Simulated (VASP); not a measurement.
A run of VASP 6.6.1 is set up as follows.

The input INCAR:

```
SYSTEM = Y2Be2Pb
  PREC = Accurate
  ENCUT = 520
  EDIFF = 1E-6
  ISMEAR = 0
  SIGMA = 0.1
  LREAL = .FALSE.
  LASPH = .TRUE.
  NELM = 80
  ALGO = Normal
  ISIF = 2
  LWAVE = .FALSE.
  LCHARG = .FALSE.
  GGA = PE
  NBANDS = 28
```

File KPOINTS:

```
Automatic mesh
0
G
  4 4 4
  0 0 0
```

POSCAR

```
Y2Be2Pb
1.0
    5.3872236445      0.0000000000      0.0000000000
    0.0000000000      5.3872236445      0.0000000000
    0.0000000000      0.0000000000      3.9396896936
Y Be Pb
2 2 1
Direct
    0.0000000000      0.5000000000      0.5000000000
    0.5000000000      0.0000000000      0.5000000000
    0.5000000000      0.5000000000      0.2526849044
    0.5000000000      0.5000000000      0.7473150956
    0.0000000000      0.0000000000      0.0000000000
```

Potentials or basis: VASP PAW PBE potentials, release 64 (Y_sv, Be, Pb_d).

Run with:

```console
$ cat potpaw_PBE.64/Y_sv/POTCAR potpaw_PBE.64/Be/POTCAR potpaw_PBE.64/Pb_d/POTCAR > POTCAR
$ mpirun -np 1 vasp_std > vasp.out
```

**Question.** What does it give for the pressure?

**Answer.** 0.0 GPa.

**Question.** Estimate the band gap on the k mesh.

**Answer.** Zero (bands 20 and 21 overlap by 1.69 eV).

Forces on the atoms (eV/Å):
```
Y    0.000  0.000  0.000
Y    0.000  0.000  0.000
Be   0.000  0.000 -0.012
Be   0.000  0.000  0.012
Pb   0.000  0.000  0.000
```

Caveat: the k points lie up to 0.40 Å⁻¹ apart, too coarse for converged energies and pressures of a metal; spin-orbit coupling is left out, which moves the levels of the heavy elements.

Run time: the PBE single point behind this (5 atoms in its input) took 58 s of wall time on one MPI rank of Intel Xeon Platinum 8259CL (Skylake/Cascade Lake). The host was shared, so the time is rough.
